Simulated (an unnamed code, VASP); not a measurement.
## Two plane-wave programs on SiO2

```
Si O
1.0
     7.33747    0.00000    0.00000
     0.00000    7.33747    0.00000
     0.00000    0.00000    8.47387
Si O
12 24
Direct
  0.43640 0.43640 0.00000
  0.06360 0.93640 0.25000
  0.56360 0.56360 0.50000
  0.93640 0.06360 0.75000
  0.37075 0.16000 0.24111
  0.34000 0.87075 0.49111
  0.62925 0.84000 0.74111
  0.66000 0.12925 0.99111
  0.87075 0.34000 0.50889
  0.84000 0.62925 0.25889
  0.12925 0.66000 0.00889
  0.16000 0.37075 0.75889
  0.36699 0.36897 0.17653
  0.13103 0.86699 0.42653
  0.63301 0.63103 0.67653
  0.86897 0.13301 0.92653
  0.86699 0.13103 0.57347
  0.63103 0.63301 0.32347
  0.13301 0.86897 0.07347
  0.36897 0.36699 0.82347
  0.14319 0.14125 0.23343
  0.35875 0.64319 0.48343
  0.85681 0.85875 0.73343
  0.64125 0.35681 0.98343
  0.64319 0.35875 0.51657
  0.85875 0.85681 0.26657
  0.35681 0.64125 0.01657
  0.14125 0.14319 0.76657
  0.41712 0.05614 0.40517
  0.44386 0.91712 0.65517
  0.58288 0.94386 0.90517
  0.55614 0.08288 0.15517
  0.91712 0.44386 0.34483
  0.94386 0.58288 0.09483
  0.08288 0.55614 0.84483
  0.05614 0.41712 0.59483
```

Change from the starting cell: volume scaled by 0.95, ions relaxed.

Alike in both runs: functional PBE; k mesh 3 × 3 × 3; occupations fermi-dirac, width 0.02 eV; no spin polarisation.

The unnamed code relaxed the structure, and its values are those at the end. VASP's run is a single point on that final structure, the one shown.

|  | VASP | unnamed code |
| --- | --- | --- |
| version | VASP 6.6.1 | unnamed code |
| potentials or method | VASP PAW PBE potentials, release 64 (Si, O) | plane-wave PAW, scalar-relativistic |
| plane-wave cutoff (eV) | 520 | 420 |
| valence electrons in the cell | 192 | 192 |

```tsv
	VASP	unnamed code	unnamed code less VASP
gap on the k mesh at the Fermi level (eV)	4.19	4.21	+0.020
pressure (GPa)	8.4	8.1	-0.35
rms of the force components (eV/Å)	0.016	0.003	-0.0128
```

The unnamed code's warnings: stress scf threshold loose.

How long it took:

- unnamed code: 32 s of wall time on 4 threads of an Intel Xeon 6975P-C (Granite Rapids), started by `dft run input.yaml --threads 4 --pin off --max-ram 8192MiB --backend cpu --events-out ev --progress --plain --runs-dir out`.

Each time is that of a single run on a shared host, so it is rough. The unnamed code's time covers its whole relaxation, of 6 steps. The unnamed code was a development build. These times show the scale of the cost.
